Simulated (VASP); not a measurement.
**Li2O: single point with PBE**

Crystal: Li2O.

```
CELL_PARAMETERS angstrom
0.00000 2.32685 2.32685
2.32685 0.00000 2.32685
2.32685 2.32685 0.00000
ATOMIC_POSITIONS crystal
O 0.00000 0.00000 0.00000
Li 0.25000 0.25000 0.25000
Li 0.75000 0.75000 0.75000
```

| Property | Result |
| --- | --- |
| Program | VASP 6.6.1 |
| Task | single point |
| Functional | PBE |
| Potentials or basis | VASP PAW PBE potentials, release 64 (O, Li_sv) |
| Cutoff | 750 eV |
| k mesh | 10 × 10 × 10 |
| Occupations | gaussian, width 0.012 eV |
| Spin | no spin polarisation |
| Dipole correction | no |
| Further INCAR settings | ALGO = Normal; EDIFF = 1e-06; NBANDS = 13 |

```
Pressure               : -1.7 GPa
Band gap on the k mesh : 4.94 eV, indirect (least direct gap 5.11 eV)
```

Levels at points of the mesh, in eV from the valence-band top:
```tsv
k point	band 3	band 4	band 5	band 6	band 7	band 8	band 9	band 10
(0.00, 0.00, 0.00)	-15.41	0.00	0.00	0.00	5.11	11.81	11.81	11.81
(0.50, 0.00, 0.00)	-15.19	-2.72	-0.43	-0.43	9.07	9.59	11.94	11.94
(0.50, 0.50, 0.00)	-15.14	-1.58	-1.34	-1.34	4.94	13.33	13.33	14.43
```

Wall time 38 s on 1 thread of Intel Xeon 8259CL, with other jobs on the host, peak memory 0.17 GiB.

A k mesh can miss the band edges.
